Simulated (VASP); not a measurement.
**Mg2SO: single point with PBEsol**

Crystal: Mg2SO.

```xyz
4
Lattice="3.6749 0.0000 0.0000 0.0000 3.6749 0.0000 0.0000 0.0000 4.8840" Properties=species:S:1:pos:R:3 pbc="T T T"
O     0.0000    0.0000    0.0000
Mg    0.0000    1.8374    3.9624
Mg    1.8374    0.0000    0.9215
S     1.8374    1.8374    2.4420
```

| Property | Result |
| --- | --- |
| Program | VASP 6.6.1 |
| Task | single point |
| Functional | PBEsol |
| Potentials or basis | VASP PAW PBE potentials, release 64 (O, Mg, S) |
| Cutoff | 600 eV |
| k mesh | 6 × 6 × 4 |
| Occupations | gaussian, width 0.001 eV |
| Spin | no spin polarisation |

The pressure is -0.3 GPa. The largest force is 0.037 eV/Å and the band gap on the k mesh is 1.50 eV (least direct gap 1.65 eV).

Forces in eV/Å, atoms in the order of the input:
```
O    0.000  0.000  0.000
Mg   0.000  0.000  0.037
Mg   0.000  0.000 -0.037
S    0.000  0.000  0.000
```

Levels at points of the mesh, in eV from the valence-band top:
| k point | band 5 | band 6 | band 7 | band 8 | band 9 | band 10 | band 11 | band 12 |
| --- | --- | --- | --- | --- | --- | --- | --- | --- |
| (0.00, 0.00, 0.00) | -2.38 | -0.74 | -0.15 | -0.15 | 1.50 | 4.78 | 6.47 | 9.76 |
| (0.50, 0.00, 0.00) | -2.13 | -1.99 | -1.94 | -0.05 | 4.21 | 6.43 | 7.23 | 7.62 |
| (0.50, 0.50, 0.00) | -1.72 | -1.54 | -1.54 | -1.49 | 3.02 | 4.29 | 6.87 | 6.87 |
| (0.00, 0.00, 0.50) | -2.27 | -2.11 | -0.33 | -0.33 | 4.53 | 5.74 | 7.19 | 8.37 |
| (0.50, 0.00, 0.50) | -2.12 | -1.08 | -0.90 | 0.00 | 4.14 | 6.41 | 7.24 | 8.29 |
| (0.50, 0.50, 0.50) | -2.33 | -2.33 | -2.31 | -1.97 | 5.53 | 5.85 | 6.67 | 6.67 |

Run time: 25 s on 1 thread of Intel Xeon 8481C, on a shared host, peak memory 0.2 GiB.

Caveat: the PAW data sets were made with another functional, which shifts forces and pressure a little. A k mesh can miss the band edges.
